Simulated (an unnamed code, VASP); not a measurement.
One calculation of Mg, two programs

```
CELL_PARAMETERS angstrom
3.14657 0.00000 0.00000
-1.57329 2.72501 0.00000
0.00000 0.00000 5.03869
ATOMIC_POSITIONS crystal
Mg 0.33333 0.66667 0.25000
Mg 0.66667 0.33333 0.75000
```

Alike in both runs: functional LDA; k mesh 15 × 15 × 8; occupations gaussian, width 0.1 eV; no spin polarisation.

The unnamed code relaxed the structure, and its values are those at the end. VASP's run is a single point on that final structure, the one shown.

```csv
,VASP,unnamed code
version,VASP 6.6.1,unnamed code
potentials or method,"VASP PAW LDA potentials, release 64 (Mg), cutoff 520 eV","scalar-relativistic, plane waves, PAW"
valence electrons in the cell,4,20
```

The unnamed code gave:

| Property | Result |
| --- | --- |
| gap on the k mesh at the Fermi level (eV) | none |
| pressure (GPa) | 0.0 |

Q: Estimate VASP's values.

A: gap on the k mesh at the Fermi level (eV): none; pressure (GPa): -0.3.

LDA's correlation is that of Perdew and Zunger in VASP and of Perdew and Wang (1992) in the unnamed code. A gap of «none» marks a metal or a gap that the smearing closes. VASP's potentials hold 4 valence electrons a cell and the unnamed code's 20, so a difference there can come from the potentials and not from the codes.

Time and hardware:

- unnamed code: 5.6 s of wall time on 4 threads of an Arm Neoverse V1, started by `dft run input.yaml --threads 4 --pin off --max-ram 10240MiB --backend cpu --events-out ev --progress --plain --runs-dir out`.

Each time is that of a single run on a host shared with other jobs, which can slow it. The unnamed code's time covers its whole relaxation, of 5 steps. The unnamed code was a development build.
